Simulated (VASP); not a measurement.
## VBiO4: single point with PBE

Crystal: VBiO4.

```
V Bi O
1.0
     3.65212   -5.88973   -0.03586
     3.65212    5.88973   -0.03586
    -3.61406    0.00000    3.68929
V Bi O
2 2 8
Direct
  0.87496 0.12504 0.75000
  0.12504 0.87496 0.25000
  0.37491 0.62509 0.75000
  0.62509 0.37491 0.25000
  0.93527 0.34157 0.63914
  0.65843 0.06473 0.86086
  0.06473 0.65843 0.36086
  0.34157 0.93527 0.13914
  0.79794 0.70398 0.86269
  0.29602 0.20206 0.63731
  0.20206 0.29602 0.13731
  0.70398 0.79794 0.36269
```

```
Program                : VASP 6.6.1
Task                   : single point
Functional             : PBE
Potentials or basis    : VASP PAW PBE potentials, release 64 (V_sv, Bi_d, O)
Cutoff                 : 520 eV
k mesh                 : 6 × 6 × 6
Occupations            : fermi-dirac, width 0.02 eV
Spin                   : no spin polarisation
Dipole correction      : no
Further INCAR settings : ALGO = Normal; EDIFF = 1e-07; NBANDS = 64
```

| Property | Result |
| --- | --- |
| Pressure | 0.5 GPa |
| Largest force | 0.134 eV/Å |
| Band gap on the k mesh | 2.22 eV (least direct gap 2.29 eV) |

Forces on the atoms (eV/Å):
```
V    0.000  0.000  0.000
V    0.000  0.000  0.000
Bi   0.000  0.000  0.000
Bi   0.000  0.000  0.000
O    0.107  0.072 -0.033
O   -0.107  0.072  0.033
O   -0.107 -0.072  0.033
O    0.107 -0.072 -0.033
O   -0.034  0.073 -0.108
O    0.034  0.073  0.108
O    0.034 -0.073  0.108
O   -0.034 -0.073 -0.108
```

Stress tensor (GPa, compression positive):
```
 0.63  0.00 -0.01
 0.00  0.41  0.00
-0.01  0.00  0.60
```

Levels at points of the mesh, in eV from the valence-band top:
| k point | band 50 | band 51 | band 52 | band 53 | band 54 | band 55 |
| --- | --- | --- | --- | --- | --- | --- |
| (0.00, 0.00, 0.00) | -0.59 | -0.59 | -0.39 | 2.44 | 2.90 | 3.17 |
| (0.50, 0.00, 0.00) | -0.86 | -0.44 | -0.15 | 2.23 | 2.65 | 3.05 |
| (0.50, 0.50, 0.00) | -0.85 | -0.66 | -0.66 | 2.97 | 2.98 | 3.07 |
| (0.00, 0.00, 0.50) | -0.77 | -0.34 | -0.34 | 2.85 | 2.85 | 3.08 |
| (0.50, 0.00, 0.50) | -0.85 | -0.44 | -0.15 | 2.23 | 2.65 | 3.05 |
| (0.50, 0.50, 0.50) | -0.77 | -0.34 | -0.34 | 2.85 | 2.85 | 3.08 |

Wall time 28 min on 1 thread of Oxide Virtual Turin-like Processor, with other jobs on the host, peak memory 0.66 GiB.

Caveat: spin-orbit coupling is left out, which moves the levels of the heavy elements. A k mesh can miss the band edges.
